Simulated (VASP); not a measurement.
**ZrB2: single point with r2SCAN+rVV10**

Crystal: ZrB2.

```
Zr B
1.0
     3.20524    0.00000    0.00000
    -1.60262    2.77582    0.00000
     0.00000    0.00000    3.59136
Zr B
1 2
Direct
  0.00000 0.00000 0.00000
  0.33333 0.66667 0.50000
  0.66667 0.33333 0.50000
```

```yaml
Program: VASP 6.6.1
Task: single point
Functional: r2SCAN
Dispersion: rVV10
Potentials_or_basis: VASP PAW PBE potentials, release 64 (Zr_sv, B)
Cutoff: 520 eV
k_mesh: 8 × 8 × 8
Occupations: gaussian, width 0.05 eV
Spin: no spin polarisation
```

```json
{"Pressure": "-8.7 GPa", "Band gap on the k mesh": "zero (bands 9 and 10 overlap by 0.67 eV)"}
```

Levels at points of the mesh, in eV from the Fermi level:
| k point | band 7 | band 8 | band 9 | band 10 | band 11 | band 12 |
| --- | --- | --- | --- | --- | --- | --- |
| (0.00, 0.00, 0.00) | -2.64 | -2.63 | -2.58 | 3.48 | 3.48 | 4.24 |
| (0.50, 0.00, 0.00) | -4.00 | -3.21 | -2.65 | 2.23 | 2.37 | 4.98 |
| (0.00, 0.00, 0.50) | -0.98 | -0.98 | 0.43 | 0.43 | 0.86 | 0.86 |
| (0.50, 0.00, 0.50) | -4.70 | -4.22 | -2.32 | 3.75 | 4.06 | 5.32 |

Run time: 50 s on 1 thread of Intel(R) Xeon(R) 6975P-C (Granite Rapids), with other jobs on the host, peak memory 0.24 GiB.

Caveat: the cell stands under tension; the PAW data sets were made with another functional, which shifts forces and pressure a little.
